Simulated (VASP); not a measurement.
Here is a VASP 6.6.1 calculation.

File INCAR:

```
  ALGO = Normal
  EDIFF = 1E-7
  ENCUT = 520
  GGA = PE
  ISIF = 2
  ISMEAR = 0
  LASPH = True
  LCHARG = False
  LREAL = False
  LWAVE = False
  NBANDS = 60
  NELM = 80
  PREC = Accurate
  SIGMA = 0.1
```

KPOINTS

```
k-points
0
Gamma
  4 4 4
```

POSCAR

```
Zr4H
1.0
    6.6349393723      0.0000000000      0.0000000000
    0.0000000000      3.9127099005      3.6847506263
    0.0000000000     -3.9127099005      3.6847506263
Zr H
8 2
Direct
    0.5000000000      0.1688148488      0.6078317113
    0.0000000000      0.6090760279      0.1604095284
    0.2364568339      0.1084039212      0.1084039212
    0.7402082723      0.6712726197      0.6712726197
    0.5000000000      0.6078317113      0.1688148488
    0.0000000000      0.1604095284      0.6090760279
    0.2597917277      0.6712726197      0.6712726197
    0.7635431661      0.1084039212      0.1084039212
    0.0000000000      0.5251585444      0.5251585444
    0.5000000000      0.8748789255      0.8748789255
```

Potentials or basis: VASP PAW PBE potentials, release 64 (Zr_sv, H).

The run is started by

```bash
$ cat potpaw_PBE.64/Zr_sv/POTCAR potpaw_PBE.64/H/POTCAR > POTCAR
$ mpirun -np 1 vasp_std > vasp.out
```

Q: Predict the pressure.

A: -0.1 GPa.

Q: Predict the band gap on the k mesh.

A: Zero (bands 49 and 50 overlap by 0.71 eV).

Forces on the atoms (eV/Å):
```
Zr   0.000  0.006  0.003
Zr   0.000  0.027 -0.001
Zr  -0.004  0.000 -0.005
Zr   0.008  0.000  0.004
Zr   0.000 -0.006  0.003
Zr   0.000 -0.027 -0.001
Zr  -0.008  0.000  0.004
Zr   0.004  0.000 -0.005
H    0.000  0.000  0.000
H    0.000  0.000 -0.002
```

Cost: the PBE single point behind this (10 atoms in its input) took 2.9 min of wall time on one MPI rank of Intel Xeon 6975P-C (Granite Rapids). The host was shared, so the time is rough.
